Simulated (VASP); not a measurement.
Input of a VASP 6.6.1 run:

Contents of INCAR:

```
  PREC = Accurate
  ENCUT = 500
  EDIFF = 1E-6
  ISMEAR = 1
  SIGMA = 0.2207
  LREAL = False
  LASPH = True
  NELM = 120
  ALGO = Normal
  ISIF = 2
  LWAVE = False
  LCHARG = False
  GGA = RP
  IVDW = 13
  NBANDS = 28
  GGA_COMPAT = False
```

KPOINTS

```
regular mesh
0
Gamma
  4 4 4
```

Contents of POSCAR:

```
ScSi2
1.0
    0.0000000000      3.6246350000      3.6246350000
    3.6246350000      0.0000000000      3.6246350000
    3.6246350000      3.6246350000      0.0000000000
Sc Si
2 4
Direct
    0.0000000000      0.0000000000      0.0000000000
    0.2500000000      0.2500000000      0.2500000000
    0.6250000000      0.6250000000      0.6250000000
    0.1250000000      0.6250000000      0.6250000000
    0.6250000000      0.6250000000      0.1250000000
    0.6250000000      0.1250000000      0.6250000000
```

Potentials or basis: VASP PAW PBE potentials, release 64 (Sc_sv, Si).

Command:

```sh
$ cat potpaw_PBE.64/Sc_sv/POTCAR potpaw_PBE.64/Si/POTCAR > POTCAR
$ mpirun -np 1 vasp_std > vasp.out
```

Q: Predict the dispersion energy per atom.

A: -0.799 eV.

Q: Estimate the band gap on the k mesh.

A: Zero (bands 19 and 20 overlap by 1.49 eV).

Caveat: the k points lie up to 0.38 Å⁻¹ apart, too coarse for converged energies and pressures of a metal.

Run time: the RPBE+D4 single point behind this (6 atoms in its input) took 45 s of wall time on one MPI rank of Intel Xeon (Emerald Rapids). The host was shared with other jobs.
